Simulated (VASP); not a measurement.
Here is a VASP 6.6.1 calculation.

Contents of INCAR:

```
ALGO     = Normal         # electronic algorithm
EDIFF    = 1E-6           # SCF threshold, eV
ENCUT    = 500            # plane-wave cutoff, eV
GGA      = PE             # functional
GGA_COMPAT= F            
ISIF     = 2              # what is computed and relaxed
ISMEAR   = 0              # smearing method
LASPH    = T              # aspherical terms in the spheres
LCHARG   = F              # write CHGCAR
LREAL    = F              # projectors in reciprocal space
LWAVE    = F              # write WAVECAR
NBANDS   = 26             # bands
NELM     = 120            # most SCF steps
PREC     = Accurate       # precision mode
SIGMA    = 0.15           # smearing width, eV
```

Contents of KPOINTS:

```
k-points
0
Gamma
  4 4 4
```

The input POSCAR:

```
Ga2SiS
1.0
    0.0000000000      2.5923514673      4.8463518646
    2.8346763643      0.0000000000      4.8463518646
    2.8346763643      2.5923514673      0.0000000000
Ga Si S
2 1 1
Direct
    0.0000000000      0.5000000000      0.0000000000
    0.5000000000      0.0000000000      0.5000000000
    0.0000000000      0.0000000000      0.0000000000
    0.5000000000      0.5000000000      0.5000000000
```

Potentials or basis: VASP PAW PBE potentials, release 64 (Ga_d, Si, S).

Launch:

```bash
$ cat potpaw_PBE.64/Ga_d/POTCAR potpaw_PBE.64/Si/POTCAR potpaw_PBE.64/S/POTCAR > POTCAR
$ mpirun -np 1 vasp_std > vasp.out
```

(1) Estimate the band gap on the k mesh.

(2) What does it give for the pressure?

Results:

(1) zero (bands 18 and 19 overlap by 3.23 eV).

(2) 0.3 GPa.

Caveat: the k points lie up to 0.44 Å⁻¹ apart, too coarse for converged energies and pressures of a metal.

The PBE single point behind this (4 atoms in its input) needed 23 s of wall time on one MPI rank of Intel Xeon 8481C. The host was shared with other jobs, which can slow a run.
